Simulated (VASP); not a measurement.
Wanted: the native input for a VASP 6.6.1 run.

| Item | Value |
| --- | --- |
| Task | single point |
| Functional | PBE |
| Potentials or basis | VASP PAW PBE potentials, release 64 (Na_pv) |
| Cutoff | 520 eV |
| k mesh | 15 × 15 × 8 |
| Occupations | gaussian, width 0.15 eV |
| Spin | no spin polarisation |
| Dipole correction | no |
| Further INCAR settings | ALGO = Fast; EDIFF = 1e-07; NBANDS = 14 |

The structure of Na lies in POSCAR:

```
Na
1.0
    3.7670009976      0.0000000000      0.0000000000
   -1.8835004988      3.2623185600      0.0000000000
    0.0000000000      0.0000000000      6.4617000000
Na
2
Direct
    0.3333333333      0.6666666667      0.2500000000
    0.6666666667      0.3333333333      0.7500000000
```

This isn't the form of Na at room conditions, which is bcc.

This cell differs from its parent crystal: strain +0.000 along x and y, +0.050 along z.

These files were run (other wordings do the same):

INCAR

```
PREC = Accurate
ENCUT = 520
EDIFF = 1E-7
ISMEAR = 0
SIGMA = 0.15
LREAL = False
LASPH = True
NELM = 60
ALGO = Fast
ISIF = 2
LWAVE = False
LCHARG = False
GGA = PE
NBANDS = 14
```

KPOINTS

```
regular mesh
0
Gamma
  15 15 8
```

Potentials or basis: VASP PAW PBE potentials, release 64 (Na_pv).

The run is started by

```sh
$ cat potpaw_PBE.64/Na_pv/POTCAR > POTCAR
$ mpirun -np 1 vasp_std > vasp.out
```

It gave:

```yaml
Pressure: -0.4 GPa
Band_gap_on_the_k_mesh: zero (bands 7 and 8 overlap by 4.30 eV)
```

Caveat: the cell differs from its parent crystal (strain +0.000 along x and y, +0.050 along z).

It took 2.6 min on 1 thread of Oxide Virtual Turin-like Processor, on a shared host, peak memory 0.22 GiB.
